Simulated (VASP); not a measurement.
InAs, 2 atoms in the cell. It takes space group F-43m (No. 216, cubic). The conventional cell has a = 6.082 Å, b = 6.082 Å, c = 6.082 Å, α = 90.00°, β = 90.00°, γ = 90.00°. Within 3.5 Å of In (site symmetry -43m) lie 4 As at 2.63 Å. Within 3.5 Å of As (site symmetry -43m) lie 4 In at 2.63 Å. 

- Program: VASP 6.6.1
- Task: single point
- Functional: r2SCAN
- Dispersion: rVV10
- Potentials or basis: VASP PAW PBE potentials, release 64 (In_d, As)
- Cutoff: 550 eV
- k mesh: 6 × 6 × 6
- Occupations: gaussian, width 0.01 eV
- Spin: no spin polarisation
- Dipole correction: no
- Further INCAR settings: ALGO = Normal; EDIFF = 1e-06; NBANDS = 16

Potentials or basis: VASP PAW PBE potentials, release 64 (In_d, As).

Command:

```bash
$ cat potpaw_PBE.64/In_d/POTCAR potpaw_PBE.64/As/POTCAR > POTCAR
$ cp INCAR.step1 INCAR
$ mpirun -np 1 vasp_std > vasp.out
$ cp INCAR.step2 INCAR
$ mpirun -np 1 vasp_std > vasp.out
```

Hardware: 1 thread of Intel Xeon 8481C (shared host).

Q: How long does it take, and how much memory?

A: It took 3.3 min on 1 thread of Intel Xeon 8481C, on a shared host, peak memory 0.4 GiB. Counts: k points 16.
